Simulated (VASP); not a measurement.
Mg12H (a cell with a defect), 13 atoms in the cell. The cell holds a defect, 13 atoms: a = 6.420 Å, b = 9.630 Å, c = 5.213 Å, α = 90.00°, β = 90.00°, γ = 120.00°. 

| Property | Result |
| --- | --- |
| Program | VASP 6.6.1 |
| Task | single point |
| Functional | PBE |
| Dispersion | D3(BJ) |
| Potentials or basis | VASP PAW PBE potentials, release 64 (Mg, H) |
| Cutoff | 520 eV |
| k mesh | 3 × 2 × 3 |
| Occupations | fermi-dirac, width 0.15 eV |
| Spin | no spin polarisation |
| Dipole correction | no |
| Further INCAR settings | ALGO = Normal; EDIFF = 1e-06; NBANDS = 24 |

Potentials or basis: VASP PAW PBE potentials, release 64 (Mg, H).

Run with:

```bash
$ cat potpaw_PBE.64/Mg/POTCAR potpaw_PBE.64/H/POTCAR > POTCAR
$ mpirun -np 1 vasp_std > vasp.out
```

Hardware: 1 thread of Intel Xeon 8481C, on a shared host.

Problem. Estimate the wall time of this run.

Solution. Wall time 2.2 min on 1 thread of Intel Xeon 8481C (shared host), peak memory 0.37 GiB. Counts: scf iterations 14, k points 10.
